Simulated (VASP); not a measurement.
# Co2SbS2 (I4/mmm) in VASP: single point with PBEsol

Aim: the single point of Co2SbS2 with PBEsol.

All numbers are computed with VASP 6.6.1; they aren't measurements. Logs are shortened: lines on timing, memory, paths and dates and some standing lists are left out, and cuts for length are marked.

**1. The cell of the first run**

It takes space group I4/mmm (No. 139, tetragonal). The conventional cell has a = 3.683 Å, b = 3.683 Å, c = 12.921 Å, α = 90.00°, β = 90.00°, γ = 90.00°. Within 4.2 Å of Sb (site symmetry 4/mmm) lie 8 S at 3.22 Å and 4 Sb at 3.68 Å and 8 Co at 3.72 Å. S (site symmetry 4mm) has 4 Co at 2.28 Å within 3.0 Å. Within 3.0 Å of Co (site symmetry -4m2) lie 4 S at 2.28 Å and 4 Co at 2.60 Å.

**2. Single point, PBEsol**

File INCAR:

```
  ALGO = Normal
  EDIFF = 1E-6
  ENCUT = 520
  GGA = PS
  ISIF = 2
  ISMEAR = 0
  LASPH = T
  LCHARG = T
  LELF = T
  LREAL = F
  LVHAR = T
  LWAVE = F
  NBANDS = 26
  NELM = 80
  PREC = Accurate
  SIGMA = 0.1026
```

File KPOINTS:

```
k-points
0
Gamma
  10 10 10
```

File POSCAR:

```
Co2SbS2
1.0
    0.0000000000      3.6833430000      0.0000000000
    3.6833430000      0.0000000000      0.0000000000
    1.8416720000      1.8416720000     -6.4603670000
Sb S Co
1 2 2
Direct
    0.0000000000      0.0000000000      0.0000000000
    0.3537000000      0.3537000000      0.2926000000
    0.6463000000      0.6463000000      0.7074000000
    0.7500000000      0.2500000000      0.5000000000
    0.2500000000      0.7500000000      0.5000000000
```

Potentials or basis: VASP PAW PBE potentials, release 64 (Sb, S, Co).

Started as:

```bash
> cat potpaw_PBE.64/Sb/POTCAR potpaw_PBE.64/S/POTCAR potpaw_PBE.64/Co/POTCAR > POTCAR
> mpirun -np 1 vasp_std > vasp.out
```

OUTCAR:

```text
EDIFF = 1E-6
   ENCUT = 520
   GGA = PS
   ISIF = 2
   ISMEAR = 0
   LASPH = T
   LREAL = F
   NELM = 80
   PREC = Accurate

 ion  position               nearest neighbor table
   1  0.000  0.000  0.000-   3 3.22   2 3.22   3 3.22   2 3.22   2 3.22   3 3.22   3 3.22   2 3.22

   2  0.354  0.354  0.293-   5 2.28   4 2.28   4 2.28   5 2.28   1 3.22   1 3.22   1 3.22   1 3.22

   3  0.646  0.646  0.707-   5 2.28   4 2.28   4 2.28   5 2.28   1 3.22   1 3.22   1 3.22   1 3.22

   4  0.750  0.250  0.500-   2 2.28   3 2.28   3 2.28   2 2.28   5 2.60   5 2.60   5 2.60   5 2.60

   5  0.250  0.750  0.500-   2 2.28   3 2.28   3 2.28   2 2.28   4 2.60   4 2.60   4 2.60   4 2.60

  LATTYP: Found a body centered tetragonal cell.
 ALAT       =     3.6833430000
 C/A-ratio  =     3.5078823775

  Lattice vectors:

 A1 = (  -1.8416720000,   1.8416710000,   6.4603670000)
 A2 = (   1.8416710000,  -1.8416720000,   6.4603670000)
 A3 = (   1.8416720000,   1.8416720000,  -6.4603670000)

Analysis of symmetry for initial positions (statically):
=====================================================================
 Subroutine PRICEL returns:
 Original cell was already a primitive cell.

 Routine SETGRP: Setting up the symmetry group for a
 body centered tetragonal supercell.

 Subroutine GETGRP returns: Found 16 space group operations
 (whereof 16 operations were pure point group operations)
 out of a pool of 16 trial point group operations.

The static configuration has the point symmetry D_4h.

Analysis of symmetry for dynamics (positions and initial velocities):
=====================================================================
 Subroutine PRICEL returns:
 Original cell was already a primitive cell.

 Routine SETGRP: Setting up the symmetry group for a
 body centered tetragonal supercell.

 Subroutine GETGRP returns: Found 16 space group operations
 (whereof 16 operations were pure point group operations)
 out of a pool of 16 trial point group operations.

The dynamic configuration has the point symmetry D_4h.

 Subroutine INISYM returns: Found 16 space group operations
 (whereof 16 operations are pure point group operations),
 and found     1 'primitive' translations

----------------------------------------------------------------------------------------

                                     Primitive cell

  volume of cell :      87.6479

  direct lattice vectors                    reciprocal lattice vectors
     0.000000000  3.683343000  0.000000000     0.000000000  0.271492500  0.077395005
     3.683343000  0.000000000  0.000000000     0.271492500  0.000000000  0.077395005
     1.841672000  1.841672000 -6.460367000     0.000000000  0.000000000 -0.154789968

  length of vectors
     3.683343000  3.683343000  6.965619376     0.282308633  0.282308633  0.154789968

  position of ions in fractional coordinates (direct lattice)
     0.000000000  0.000000000  0.000000000
     0.353700000  0.353700000  0.292600000
     0.646300000  0.646300000  0.707400000
     0.750000000  0.250000000  0.500000000
     0.250000000  0.750000000  0.500000000

  ion indices of the primitive-cell ions
   primitive index   ion index
                 1           1
                 2           2
                 3           3
                 4           4
                 5           5

----------------------------------------------------------------------------------------

 KPOINTS: k-points

Automatic generation of k-mesh.
 Grid dimensions read from file:
 generate k-points for:   10   10   10

 Generating k-lattice:

  Cartesian coordinates                     Fractional coordinates (reciprocal lattice)
     0.000000000  0.027149250  0.007739500     0.100000000  0.000000000 -0.000000000
     0.027149250  0.000000000  0.007739500     0.000000000  0.100000000 -0.000000000
     0.000000000  0.000000000 -0.015478997     0.000000000  0.000000000  0.100000000

  Length of vectors
     0.028230863  0.028230863  0.015478997

  Shift w.r.t. Gamma in fractional coordinates (k-lattice)
     0.000000000  0.000000000  0.000000000

 Subroutine IBZKPT returns following result:
 ===========================================

 Found    102 irreducible k-points:

 Following reciprocal coordinates:
            Coordinates               Weight
  0.000000  0.000000  0.000000      1.000000
  0.100000  0.000000  0.000000      8.000000
  0.200000  0.000000  0.000000      8.000000
  0.300000  0.000000  0.000000      8.000000
  0.400000  0.000000  0.000000      8.000000
  0.500000  0.000000  0.000000      4.000000
[... 16 lines left out ...]
  0.300000  0.300000  0.000000      8.000000
  0.400000  0.300000  0.000000     16.000000
 [... further k-points ...]
   k-points           NKPTS =    102   k-points in BZ     NKDIM =    102   number of bands    NBANDS=     26
   number of dos      NEDOS =    301   number of ions     NIONS =      5
   total plane-waves  NPLWV =  42336
   dimension x,y,z NGX =    28 NGY =   28 NGZ =   54
   dimension x,y,z NGXF=    56 NGYF=   56 NGZF=  108
   ions per type =               1   2   2
   NGX,Y,Z   is equivalent  to a cutoff of  12.64, 12.64, 12.89 a.u.
   NGXF,Y,Z  is equivalent  to a cutoff of  25.28, 25.28, 25.78 a.u.
 SYSTEM =  unknown system
   PREC   = accura    normal or accurate (medium, high low for compatibility)
   ISTART =      0    job   : 0-new  1-cont  2-samecut
   ICHARG =      2    charge: 1-file 2-atom 10-const
   ISPIN  =      1    spin polarized calculation?
   LNONCOLLINEAR =      F non collinear calculations
   LSORBIT =      F    spin-orbit coupling
   LASPH  =      T    aspherical Exc in radial PAW
   ENCUT  =  520.0 eV  38.22 Ry    6.18 a.u.   6.85  6.85 12.95*2*pi/ulx,y,z
   NELM   =     80;   NELMIN=  2; NELMDL= -5     # of ELM steps
   EDIFF  = 0.1E-05   stopping-criterion for ELM
   LREAL  =      F    real-space projection
   EDIFFG = 0.1E-04   stopping-criterion for IOM
   NSW    =      0    number of steps for IOM
   IBRION =     -1    ionic relax: 0-MD 1-quasi-New 2-CG
   NFREE  =      0    steps in history (QN), initial steepest desc. (CG)
   ISIF   =      2    stress and relaxation
   ISYM   =      2    0-nonsym 1-usesym 2-fastsym
   POTIM  = 0.5000    time-step for ionic-motion
   TEBEG  =    0.0;   TEEND  =   0.0 temperature during run
   PSTRESS=    0.0 pullay stress
   NELECT =      35.0000    total number of electrons
   NUPDOWN=      -1.0000    fix difference up-down
   EMIN   =  10.00;   EMAX   =-10.00  energy-range for DOS
   EFERMI =   0.00;   METHOD = LEGACY
   ISMEAR =     0;   SIGMA  =   0.10  broadening in eV -4-tet -1-fermi 0-gaus
   EFERMI_NEDOS =   21; number of points for ismear=-14 and -15
   IALGO  =     38    algorithm
   IMIX   =      4    mixing-type and parameters
     AMIX     =   0.40;   BMIX     =  1.00
     AMIX_MAG =   1.60;   BMIX_MAG =  1.00
  volume/ion in A,a.u.               =      17.53       118.30
  Fermi-wavevector in a.u.,A,eV,Ry     =   1.205546  2.278151 19.773897  1.453340
  Thomas-Fermi vector in A             =   2.341239
   LORBIT       =      0    0 simple, 1 ext, 2 COOP (PROOUT), +10 PAW based schemes
   GGA     = PS    functional components
   LHFCALC =     F    Hartree Fock is set to
   AEXX    =    0.0000 exact exchange contribution
   IVDW    =     0    specifies the selected vdW correction
   LEPSILON=     F    determine dielectric tensor
   LRPA    =     F    only Hartree local field effects (RPA)
 non-spin polarized calculation
 Gauss-broadening in eV      SIGMA  =   0.10
  energy-cutoff  :      520.00
  volume of cell :       87.65
 maximum number of plane-waves:      2388
   NGX = 13   NGY = 13   NGZ = 25

 number of electron      35.0000001 magnetization

 Free energy of the ion-electron system (eV)
  ---------------------------------------------------
  ext. energy  EPLUGINS =         0.00000000
  ---------------------------------------------------
  free energy    TOTEN  =       -29.09418683 eV

  energy without entropy =      -29.06700150  energy(sigma->0) =      -29.08059416

 E-fermi :   7.6895     XC(G=0): -11.0226

 val. band max:        7.6890605603   @ k =  -0.2000   0.0000   0.1000
 cond. band min:       7.6924030028   @ k =   0.5000   0.5000   0.1000
 fundamental gap:      0.0033424425
 Fermi energy:         7.6894550102

 k-point     1 :       0.0000    0.0000    0.0000
  band No.  band energies     occupation
      1      -7.4103      2.00000
      2      -6.2373      2.00000
      3      -2.1770      2.00000
      4       2.0620      2.00000
      5       2.5669      2.00000
      6       2.7972      2.00000
[... 18 lines left out ...]
     25      12.8300      0.00000
     26      14.2719      0.00000

 k-point     2 :       0.1000    0.0000    0.0000
  band No.  band energies     occupation
      1      -7.3429      2.00000
      2      -6.2246      2.00000
      3      -2.1139      2.00000
      4       2.0079      2.00000
      5       2.1759      2.00000
      6       2.8275      2.00000
[... 18 lines left out ...]
     25      13.0490      0.00000
     26      13.5919      0.00000

 k-point     3 :       0.2000    0.0000    0.0000
  band No.  band energies     occupation
      1      -7.1524      2.00000
      2      -6.1934      2.00000
      3      -1.9674      2.00000
      4       1.5930      2.00000
      5       1.9419      2.00000
      6       2.9107      2.00000
[... 572 lines left out ...]
 k-point    23 :       0.3000    0.3000    0.0000
  band No.  band energies     occupation
      1      -6.4141      2.00000
      2      -6.0744      2.00000
      3      -1.4287      2.00000
      4       1.4204      2.00000
      5       1.6249      2.00000
      6       2.6999      2.00000
[... 18 lines left out ...]
     25      14.3518      0.00000
     26      15.3441      0.00000

 k-point    24 :       0.4000    0.3000    0.0000
  band No.  band energies     occupation
      1      -6.2006      2.00000
      2      -6.0440      2.00000
      3      -1.2380      2.00000
      4       1.2635      2.00000
      5       1.4353      2.00000
      6       2.4763      2.00000
[... 18 lines left out ...]
     25      14.6431      0.00000
     26      15.2215      0.00000

 [... further k-points ...]

------------------------ aborting loop because EDIFF is reached ----------------------------------------

  FORCE on cell =-STRESS in cart. coord.  units (eV):
  Direction    XX          YY          ZZ          XY          YZ          ZX
  --------------------------------------------------------------------------------------
  -------------------------------------------------------------------------------------
  Total       -7.4856580     -7.4856580     -4.7134499     -0.0000000      0.0000004      0.0000004
  in kB     -136.8355838   -136.8355838    -86.1604500     -0.0000000      0.0000067      0.0000067
  external PRESSURE =    -119.9438726 kB  Pullay stress =       0.0000000 kB

 VOLUME and BASIS-vectors are now :
 -----------------------------------------------------------------------------
  energy-cutoff  :      520.00
  volume of cell :       87.65
      direct lattice vectors                 reciprocal lattice vectors
     0.000000000  3.683343000  0.000000000     0.000000000  0.271492500  0.077395005
     3.683343000  0.000000000  0.000000000     0.271492500  0.000000000  0.077395005
     1.841672000  1.841672000 -6.460367000     0.000000000  0.000000000 -0.154789968

 POSITION                                       TOTAL-FORCE (eV/Angst)
 -----------------------------------------------------------------------------------
      0.00000      0.00000      0.00000         0.000000      0.000000      0.000000
      1.84167      1.84167     -1.89030         0.000000      0.000000     -1.528777
      3.68334      3.68334     -4.57006        -0.000000     -0.000000      1.528777
      1.84167      3.68334     -3.23018         0.000000     -0.000000      0.000000
      3.68334      1.84167     -3.23018        -0.000000      0.000000      0.000000
 -----------------------------------------------------------------------------------
    total drift:                                0.000000      0.000000     -0.000000

  FREE ENERGIE OF THE ION-ELECTRON SYSTEM (eV)
  ---------------------------------------------------
  free  energy   TOTEN  =       -29.0941868279 eV

  energy  without entropy=      -29.0670014986  energy(sigma->0) =      -29.08059416
```

Run time: 2 min. Hardware: 1 thread of Intel Xeon Platinum 8559C (Emerald Rapids), shared host; peak memory 0.36 GiB.

Results:

```yaml
Free_energy: -29.0942 eV
Pressure: -12.0 GPa
Largest_force: 1.529 eV/Å
```

Forces on the atoms (eV/Å):
```
Sb   0.000  0.000  0.000
S    0.000  0.000 -1.529
S    0.000  0.000  1.529
Co   0.000  0.000  0.000
Co   0.000  0.000  0.000
```

Stress tensor (GPa, compression positive):
```
-13.68   0.00   0.00
  0.00 -13.68   0.00
  0.00   0.00  -8.62
```

Caveat: the PAW data sets were made with another functional, which shifts forces and pressure a little; spin-orbit coupling is left out, which moves the levels of the heavy elements; the run has no spin polarisation.
